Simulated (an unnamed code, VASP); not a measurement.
## Ga2O3: VASP beside the unnamed code

File INCAR:

```
SYSTEM = Ga2O3
PREC = Accurate
ENCUT = 520
EDIFF = 1E-7
ISMEAR = 0
SIGMA = 0.1
LREAL = .FALSE.
LASPH = .TRUE.
NELM = 60
ALGO = Normal
ISIF = 2
LWAVE = .FALSE.
LCHARG = .FALSE.
GGA = PE
NBANDS = 55
```

The input KPOINTS:

```
regular mesh
0
G
  4 4 4
  0 0 0
```

The input POSCAR:

```
Ga2O3
1.0
   -2.5286557284      4.3797601965      0.0000000000
   -5.0573114568      0.0000000000      0.0000000000
   -2.5286557284      1.4599200655      4.5416941020
Ga O
4 6
Direct
    0.6442343044      0.6442343044      0.0672970868
    0.8557656956      0.8557656956      0.4327029132
    0.3557656956      0.3557656956      0.9327029132
    0.1442343044      0.1442343044      0.5672970868
    0.7500000000      0.4468370439      0.7500000000
    0.0531629561      0.7500000000      0.7500000000
    0.4468370439      0.0531629561      0.7500000000
    0.2500000000      0.5531629561      0.2500000000
    0.9468370439      0.2500000000      0.2500000000
    0.5531629561      0.9468370439      0.2500000000
```

Input for the unnamed code:

```yaml
crystal:
  lattice:
    - [-2.5286557284, 4.3797601965, 0.0]
    - [-5.0573114568, 0.0, 0.0]
    - [-2.5286557284, 1.4599200655, 4.541694102]
  atoms:
    - { symbol: Ga, position: [0.6442343044, 0.6442343044, 0.0672970868] }
    - { symbol: Ga, position: [0.8557656956, 0.8557656956, 0.4327029132] }
    - { symbol: Ga, position: [0.3557656956, 0.3557656956, 0.9327029132] }
    - { symbol: Ga, position: [0.1442343044, 0.1442343044, 0.5672970868] }
    - { symbol: O, position: [0.75, 0.4468370439, 0.75] }
    - { symbol: O, position: [0.0531629561, 0.75, 0.75] }
    - { symbol: O, position: [0.4468370439, 0.0531629561, 0.75] }
    - { symbol: O, position: [0.25, 0.5531629561, 0.25] }
    - { symbol: O, position: [0.9468370439, 0.25, 0.25] }
    - { symbol: O, position: [0.5531629561, 0.9468370439, 0.25] }
basis:
  ecutwfc: 420
kpoints:
  mp_grid: { grid: [4, 4, 4] }
hamiltonian:
  xc: pbe
scf:
  occupations: { method: gaussian, width: 0.1 }
  lower_state_search: "off"
output:
  forces: true
  stress: true
  eigenvalues: true
```

Alike in both runs: task single point; functional PBE; k mesh 4 × 4 × 4; occupations gaussian, width 0.1 eV; no spin polarisation.

|  | VASP | unnamed code |
| --- | --- | --- |
| version | VASP 6.6.1 | unnamed code |
| potentials or method | VASP PAW PBE potentials, release 64 (Ga_d, O) | scalar-relativistic, plane waves, PAW |
| plane-wave cutoff (eV) | 520 | 420 |
| valence electrons in the cell | 88 | 88 |

|  | VASP | unnamed code | unnamed code less VASP |
| --- | --- | --- | --- |
| gap on the k mesh at the Fermi level (eV) | 2.43 | 2.44 | +0.009 |
| least direct gap on the mesh (eV) | 2.63 | 2.63 | +0.008 |
| pressure (GPa) | 0.9 | 0.0 | -0.91 |
| traceless stress, the component that is largest in VASP (GPa) | -0.09 | -0.01 | +0.084 |
| rms of the force components (eV/Å) | 0.007 | 0.003 | -0.0041 |

Atom by atom the forces differ by 0.004 eV/Å (rms over components).

Time and hardware:

- unnamed code: 3.9 s of wall time on 1 thread of an Intel Xeon Platinum 8259CL (Skylake/Cascade Lake), started by `dft run input.yaml --threads 1 --pin off --max-ram 2560MiB --backend cpu --events-out ev --progress --plain --runs-dir out`.

Each run was timed once on a host shared with other jobs, which can slow it. A time includes anything else that the run computed. The unnamed code was a development build. These times show the scale of the cost.
